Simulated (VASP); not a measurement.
# Mg2BeS3 (P4/mmm) in VASP: single point with PBE

Aim: the single point of Mg2BeS3 with PBE.

Everything below comes from runs of VASP 6.6.1. Logs are shortened: lines on timing, memory, paths and dates and some standing lists are left out, and cuts for length are marked.

## Step 1: The cell of the first run

It takes space group P4/mmm (No. 123, tetragonal). Conventional cell: a = 4.666 Å, b = 4.666 Å, c = 9.680 Å, α = 90.00°, β = 90.00°, γ = 90.00°. Mg (site symmetry 4mm) has 1 S at 2.36 Å and 1 Be at 2.48 Å within 3.1 Å. Within 3.3 Å of Be (site symmetry 4/mmm) lie 2 Mg at 2.48 Å. S (site symmetry mmm) has 2 S at 2.33 Å within 3.1 Å. S (site symmetry 4/mmm) has 4 S at 2.33 Å and 2 Mg at 2.36 Å within 3.1 Å.

The cell was generated, and may not be a known phase.

## Step 2: Single point, PBE

The input, INCAR:

```
SYSTEM = Mg2BeS3
PREC = Accurate
ENCUT = 600
EDIFF = 1E-6
ISMEAR = 0
SIGMA = 0.15
LREAL = .False.
LASPH = .True.
NELM = 120
ALGO = Normal
ISIF = 2
LWAVE = .False.
LCHARG = .True.
GGA = PE
LELF = .True.
LVHAR = .True.
NBANDS = 21
GGA_COMPAT = .False.
```

The input, KPOINTS:

```
regular mesh
0
Gamma
  3 3 2
  0 0 0
```

The input, POSCAR:

```
Mg2BeS3
1.0
    4.6663428951      0.0000000000      0.0000000000
    0.0000000000      4.6663428951      0.0000000000
    0.0000000000      0.0000000000      9.6797823604
Mg Be S
2 1 3
Direct
    0.5000000000      0.5000000000      0.2561901940
    0.5000000000      0.5000000000      0.7438098060
    0.5000000000      0.5000000000      0.0000000000
    0.0000000000      0.5000000000      0.5000000000
    0.5000000000      0.0000000000      0.5000000000
    0.5000000000      0.5000000000      0.5000000000
```

Potentials or basis: VASP PAW PBE potentials, release 64 (Mg, Be, S).

On the command line:

```sh
$ cat potpaw_PBE.64/Mg/POTCAR potpaw_PBE.64/Be/POTCAR potpaw_PBE.64/S/POTCAR > POTCAR
$ mpirun -np 1 vasp_std > vasp.out
```

OUTCAR:

```text
SYSTEM = Mg2BeS3
   PREC = Accurate
   ENCUT = 600
   EDIFF = 1E-6
   ISMEAR = 0
   LREAL = .False.
   LASPH = .True.
   NELM = 120
   ISIF = 2
   GGA = PE

 ion  position               nearest neighbor table
   1  0.500  0.500  0.256-   6 2.36   3 2.48
   2  0.500  0.500  0.744-   6 2.36   3 2.48
   3  0.500  0.500  0.000-   1 2.48   2 2.48
   4  0.000  0.500  0.500-   6 2.33   6 2.33
   5  0.500  0.000  0.500-   6 2.33   6 2.33
   6  0.500  0.500  0.500-   4 2.33   5 2.33   5 2.33   4 2.33   1 2.36   2 2.36

  LATTYP: Found a simple tetragonal cell.
 ALAT       =     4.6663428951
 C/A-ratio  =     2.0743829971

  Lattice vectors:

 A1 = (   4.6663428951,   0.0000000000,   0.0000000000)
 A2 = (   0.0000000000,   4.6663428951,   0.0000000000)
 A3 = (   0.0000000000,   0.0000000000,   9.6797823604)

Analysis of symmetry for initial positions (statically):
=====================================================================
 Subroutine PRICEL returns:
 Original cell was already a primitive cell.

 Routine SETGRP: Setting up the symmetry group for a
 simple tetragonal supercell.

 Subroutine GETGRP returns: Found 16 space group operations
 (whereof 16 operations were pure point group operations)
 out of a pool of 16 trial point group operations.

The static configuration has the point symmetry D_4h.

Analysis of symmetry for dynamics (positions and initial velocities):
=====================================================================
 Subroutine PRICEL returns:
 Original cell was already a primitive cell.

 Routine SETGRP: Setting up the symmetry group for a
 simple tetragonal supercell.

 Subroutine GETGRP returns: Found 16 space group operations
 (whereof 16 operations were pure point group operations)
 out of a pool of 16 trial point group operations.

The dynamic configuration has the point symmetry D_4h.

 Subroutine INISYM returns: Found 16 space group operations
 (whereof 16 operations are pure point group operations),
 and found     1 'primitive' translations

----------------------------------------------------------------------------------------

                                     Primitive cell

  volume of cell :     210.7749

  direct lattice vectors                    reciprocal lattice vectors
     4.666342895  0.000000000  0.000000000     0.214300582  0.000000000  0.000000000
     0.000000000  4.666342895  0.000000000     0.000000000  0.214300582  0.000000000
     0.000000000  0.000000000  9.679782360     0.000000000  0.000000000  0.103308108

  length of vectors
     4.666342895  4.666342895  9.679782360     0.214300582  0.214300582  0.103308108

  position of ions in fractional coordinates (direct lattice)
     0.500000000  0.500000000  0.256190194
     0.500000000  0.500000000  0.743809806
     0.500000000  0.500000000  0.000000000
     0.000000000  0.500000000  0.500000000
     0.500000000  0.000000000  0.500000000
     0.500000000  0.500000000  0.500000000

  ion indices of the primitive-cell ions
   primitive index   ion index
                 1           1
                 2           2
                 3           3
                 4           4
                 5           5
                 6           6

----------------------------------------------------------------------------------------

 KPOINTS: regular mesh

Automatic generation of k-mesh.
 Grid dimensions read from file:
 generate k-points for:    3    3    2

 Generating k-lattice:

  Cartesian coordinates                     Fractional coordinates (reciprocal lattice)
     0.071433527  0.000000000  0.000000000     0.333333333  0.000000000  0.000000000
     0.000000000  0.071433527  0.000000000     0.000000000  0.333333333  0.000000000
     0.000000000  0.000000000  0.051654054     0.000000000  0.000000000  0.500000000

  Length of vectors
     0.071433527  0.071433527  0.051654054

  Shift w.r.t. Gamma in fractional coordinates (k-lattice)
     0.000000000  0.000000000  0.000000000

 Subroutine IBZKPT returns following result:
 ===========================================

 Found      6 irreducible k-points:

 Following reciprocal coordinates:
            Coordinates               Weight
  0.000000  0.000000  0.000000      1.000000
  0.333333  0.000000  0.000000      4.000000
  0.333333  0.333333  0.000000      4.000000
  0.000000  0.000000  0.500000      1.000000
  0.333333  0.000000  0.500000      4.000000
  0.333333  0.333333  0.500000      4.000000
   k-points           NKPTS =      6   k-points in BZ     NKDIM =      6   number of bands    NBANDS=     21
   number of dos      NEDOS =    301   number of ions     NIONS =      6
   total plane-waves  NPLWV = 128000
   dimension x,y,z NGX =    40 NGY =   40 NGZ =   80
   dimension x,y,z NGXF=    80 NGYF=   80 NGZF=  160
   ions per type =               2   1   3
   NGX,Y,Z   is equivalent  to a cutoff of  14.25, 14.25, 13.74 a.u.
   NGXF,Y,Z  is equivalent  to a cutoff of  28.50, 28.50, 27.48 a.u.
 SYSTEM =  Mg2BeS3
   PREC   = accura    normal or accurate (medium, high low for compatibility)
   ISTART =      0    job   : 0-new  1-cont  2-samecut
   ICHARG =      2    charge: 1-file 2-atom 10-const
   ISPIN  =      1    spin polarized calculation?
   LNONCOLLINEAR =      F non collinear calculations
   LSORBIT =      F    spin-orbit coupling
   LASPH  =      T    aspherical Exc in radial PAW
   ENCUT  =  600.0 eV  44.10 Ry    6.64 a.u.   9.32  9.32 19.33*2*pi/ulx,y,z
   NELM   =    120;   NELMIN=  2; NELMDL= -5     # of ELM steps
   EDIFF  = 0.1E-05   stopping-criterion for ELM
   LREAL  =      F    real-space projection
   EDIFFG = 0.1E-04   stopping-criterion for IOM
   NSW    =      0    number of steps for IOM
   IBRION =     -1    ionic relax: 0-MD 1-quasi-New 2-CG
   NFREE  =      0    steps in history (QN), initial steepest desc. (CG)
   ISIF   =      2    stress and relaxation
   ISYM   =      2    0-nonsym 1-usesym 2-fastsym
   POTIM  = 0.5000    time-step for ionic-motion
   TEBEG  =    0.0;   TEEND  =   0.0 temperature during run
   PSTRESS=    0.0 pullay stress
   NELECT =      24.0000    total number of electrons
   NUPDOWN=      -1.0000    fix difference up-down
   EMIN   =  10.00;   EMAX   =-10.00  energy-range for DOS
   EFERMI =   0.00;   METHOD = LEGACY
   ISMEAR =     0;   SIGMA  =   0.15  broadening in eV -4-tet -1-fermi 0-gaus
   EFERMI_NEDOS =   21; number of points for ismear=-14 and -15
   IALGO  =     38    algorithm
   IMIX   =      4    mixing-type and parameters
     AMIX     =   0.40;   BMIX     =  1.00
     AMIX_MAG =   1.60;   BMIX_MAG =  1.00
  volume/ion in A,a.u.               =      35.13       237.06
  Fermi-wavevector in a.u.,A,eV,Ry     =   0.793485  1.499470  8.566488  0.629619
  Thomas-Fermi vector in A             =   1.899430
   LORBIT       =      0    0 simple, 1 ext, 2 COOP (PROOUT), +10 PAW based schemes
   GGA     = PE    functional components
   LHFCALC =     F    Hartree Fock is set to
   AEXX    =    0.0000 exact exchange contribution
   IVDW    =     0    specifies the selected vdW correction
   LEPSILON=     F    determine dielectric tensor
   LRPA    =     F    only Hartree local field effects (RPA)
 non-spin polarized calculation
 Gauss-broadening in eV      SIGMA  =   0.15
  energy-cutoff  :      600.00
  volume of cell :      210.77
 maximum number of plane-waves:      7067
 NGX is ok and might be reduce to    40

 number of electron      24.0000001 magnetization

 Free energy of the ion-electron system (eV)
  ---------------------------------------------------
  ext. energy  EPLUGINS =         0.00000000
  ---------------------------------------------------
  free energy    TOTEN  =       -14.78818683 eV

  energy without entropy =      -14.73948548  energy(sigma->0) =      -14.76383616

 E-fermi :   0.9797     XC(G=0):  -6.5190

 val. band max:        0.8983472863   @ k =   0.3333   0.3333   0.5000
 cond. band min:       1.0032462526   @ k =   0.3333   0.0000   0.0000
 fundamental gap:      0.1048989663
 Fermi energy:         0.9797484986

 k-point     1 :       0.0000    0.0000    0.0000
  band No.  band energies     occupation
      1     -15.7365      2.00000
      2     -10.8098      2.00000
      3      -8.8852      2.00000
      4      -6.9388      2.00000
      5      -6.9388      2.00000
      6      -5.7986      2.00000
      7      -3.0349      2.00000
      8      -0.8742      2.00000
      9      -0.6453      2.00000
     10       0.0388      2.00000
     11       0.0388      2.00000
     12       0.1117      2.00000
     13       1.3254      0.00112
     14       2.7707      0.00000
     15       2.7707      0.00000
     16       3.8870      0.00000
     17       3.8870      0.00000
     18       4.7874      0.00000
     19       5.5103      0.00000
     20       5.7488      0.00000
     21       6.0499      0.00000

 k-point     2 :       0.3333    0.0000    0.0000
  band No.  band energies     occupation
      1     -15.4020      2.00000
      2     -11.8220      2.00000
      3      -9.7247      2.00000
      4      -6.8247      2.00000
      5      -5.5131      2.00000
      6      -3.5914      2.00000
      7      -2.6719      2.00000
      8      -1.6405      2.00000
      9      -0.7677      2.00000
     10      -0.5737      2.00000
     11      -0.3888      2.00000
     12      -0.1051      2.00000
     13       1.0032      0.82467
     14       1.8295      0.00000
     15       2.1550      0.00000
     16       2.9685      0.00000
     17       3.5697      0.00000
     18       4.1938      0.00000
     19       4.7900      0.00000
     20       5.3461      0.00000
     21       6.3782      0.00000

 k-point     3 :       0.3333    0.3333    0.0000
  band No.  band energies     occupation
      1     -15.0131      2.00000
      2     -11.8884      2.00000
      3     -11.4476      2.00000
      4      -5.2093      2.00000
      5      -3.8734      2.00000
      6      -3.1901      2.00000
      7      -2.3300      2.00000
      8      -2.2188      2.00000
      9      -1.6071      2.00000
     10      -1.4351      2.00000
     11      -0.1580      2.00000
     12       0.8955      1.57310
     13       1.2946      0.00299
     14       1.3898      0.00011
     15       1.7114      0.00000
     16       2.2955      0.00000
     17       2.7516      0.00000
     18       3.8301      0.00000
     19       4.1838      0.00000
     20       5.0494      0.00000
     21       5.1112      0.00000

 k-point     4 :       0.0000    0.0000    0.5000
  band No.  band energies     occupation
      1     -15.7365      2.00000
      2     -10.8098      2.00000
      3      -8.8852      2.00000
      4      -6.9388      2.00000
      5      -6.9388      2.00000
      6      -5.8132      2.00000
      7      -2.8192      2.00000
      8      -1.3796      2.00000
      9      -0.6462      2.00000
     10      -0.0438      2.00000
     11       0.0391      2.00000
     12       0.0391      2.00000
     13       2.6545      0.00000
     14       2.6545      0.00000
     15       2.8370      0.00000
     16       3.3591      0.00000
     17       4.4197      0.00000
     18       4.4197      0.00000
     19       5.5999      0.00000
     20       5.6011      0.00000
     21       5.7495      0.00000

 k-point     5 :       0.3333    0.0000    0.5000
  band No.  band energies     occupation
      1     -15.4020      2.00000
      2     -11.8220      2.00000
      3      -9.7247      2.00000
      4      -6.8247      2.00000
      5      -5.5256      2.00000
      6      -3.5914      2.00000
      7      -2.4838      2.00000
      8      -1.6448      2.00000
      9      -0.9956      2.00000
     10      -0.7677      2.00000
     11      -0.3773      2.00000
     12      -0.2445      2.00000
     13       1.1958      0.04165
     14       2.0718      0.00000
     15       2.7964      0.00000
     16       2.8736      0.00000
     17       3.5136      0.00000
     18       3.7826      0.00000
     19       4.6656      0.00000
     20       5.4130      0.00000
     21       5.9321      0.00000

 k-point     6 :       0.3333    0.3333    0.5000
  band No.  band energies     occupation
      1     -15.0131      2.00000
      2     -11.8884      2.00000
      3     -11.4476      2.00000
      4      -5.2202      2.00000
      5      -3.8734      2.00000
      6      -3.1901      2.00000
      7      -2.2224      2.00000
      8      -2.1649      2.00000
      9      -1.6172      2.00000
     10      -1.4262      2.00000
     11      -0.6229      2.00000
     12       0.8983      1.55719
     13       1.4823      0.00000
     14       1.5576      0.00000
     15       1.7050      0.00000
     16       2.5461      0.00000
     17       3.0248      0.00000
     18       3.4200      0.00000
     19       4.2159      0.00000
     20       4.2535      0.00000
     21       4.9800      0.00000

------------------------ aborting loop because EDIFF is reached ----------------------------------------

  FORCE on cell =-STRESS in cart. coord.  units (eV):
  Direction    XX          YY          ZZ          XY          YZ          ZX
  --------------------------------------------------------------------------------------
  -------------------------------------------------------------------------------------
  Total        0.4965114      0.4965114      0.0305866      0.0000000      0.0000000     -0.0000000
  in kB        3.7741651      3.7741651      0.2324999      0.0000000      0.0000000     -0.0000000
  external PRESSURE =       2.5936100 kB  Pullay stress =       0.0000000 kB

 VOLUME and BASIS-vectors are now :
 -----------------------------------------------------------------------------
  energy-cutoff  :      600.00
  volume of cell :      210.77
      direct lattice vectors                 reciprocal lattice vectors
     4.666342895  0.000000000  0.000000000     0.214300582  0.000000000  0.000000000
     0.000000000  4.666342895  0.000000000     0.000000000  0.214300582  0.000000000
     0.000000000  0.000000000  9.679782360     0.000000000  0.000000000  0.103308108

 POSITION                                       TOTAL-FORCE (eV/Angst)
 -----------------------------------------------------------------------------------
      2.33317      2.33317      2.47987        -0.000000      0.000000     -0.043452
      2.33317      2.33317      7.19992         0.000000     -0.000000      0.043452
      2.33317      2.33317      0.00000         0.000000     -0.000000      0.000000
      0.00000      2.33317      4.83989         0.000000     -0.000000      0.000000
      2.33317      0.00000      4.83989         0.000000     -0.000000      0.000000
      2.33317      2.33317      4.83989         0.000000     -0.000000      0.000000
 -----------------------------------------------------------------------------------
    total drift:                                0.000000      0.000000     -0.000000

  FREE ENERGIE OF THE ION-ELECTRON SYSTEM (eV)
  ---------------------------------------------------
  free  energy   TOTEN  =       -14.7881868341 eV

  energy  without entropy=      -14.7394854773  energy(sigma->0) =      -14.76383616
```

Run time: 37 s. Hardware: 1 thread of Intel Xeon 8481C, shared host; peak memory 0.36 GiB.

Results:

| Property | Result |
| --- | --- |
| Free energy | -14.7882 eV |
| Pressure | 0.3 GPa |
| Largest force | 0.043 eV/Å |
| Band gap on the k mesh | 0.10 eV (least direct gap 0.40 eV) |

Forces on the atoms (eV/Å):
```
Mg   0.000  0.000 -0.043
Mg   0.000  0.000  0.043
Be   0.000  0.000  0.000
S    0.000  0.000  0.000
S    0.000  0.000  0.000
S    0.000  0.000  0.000
```

Caveat: the k points lie up to 0.45 Å⁻¹ apart; semilocal functionals underestimate gaps, and a narrow one can read as zero.
